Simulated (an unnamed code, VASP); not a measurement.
**V in VASP and in the unnamed code**

```
V
1.0
    -1.46365    1.46365    1.46365
     1.46365   -1.46365    1.46365
     1.46365    1.46365   -1.46365
V
1
Direct
  0.00000 0.00000 0.00000
```

Alike in both runs: task single point; functional LDA; k mesh 22 × 22 × 22; occupations fermi-dirac, width 0.1 eV; no spin polarisation.

```csv
,VASP,unnamed code
version,VASP 6.6.1,unnamed code
potentials or method,"VASP PAW LDA potentials, release 64 (V_sv), cutoff 520 eV","plane waves (420 eV) with PAW, scalar-relativistic"
valence electrons in the cell,13,13
```

```tsv
	VASP	unnamed code	unnamed code less VASP
pressure (GPa)	0.5	0.0	-0.50
```

LDA's correlation is that of Perdew and Zunger in VASP and of Perdew and Wang (1992) in the unnamed code.

Cost of the runs:

- unnamed code: 1.6 s of wall time on 2 threads of an Arm Neoverse V2, started by `dft run input.yaml --threads 2 --pin off --max-ram 5120MiB --backend cpu --events-out ev --progress --plain --runs-dir out`.

Each run was timed once on a host shared with other jobs, which can slow it. A time includes anything else that the run computed. The unnamed code was a development build.
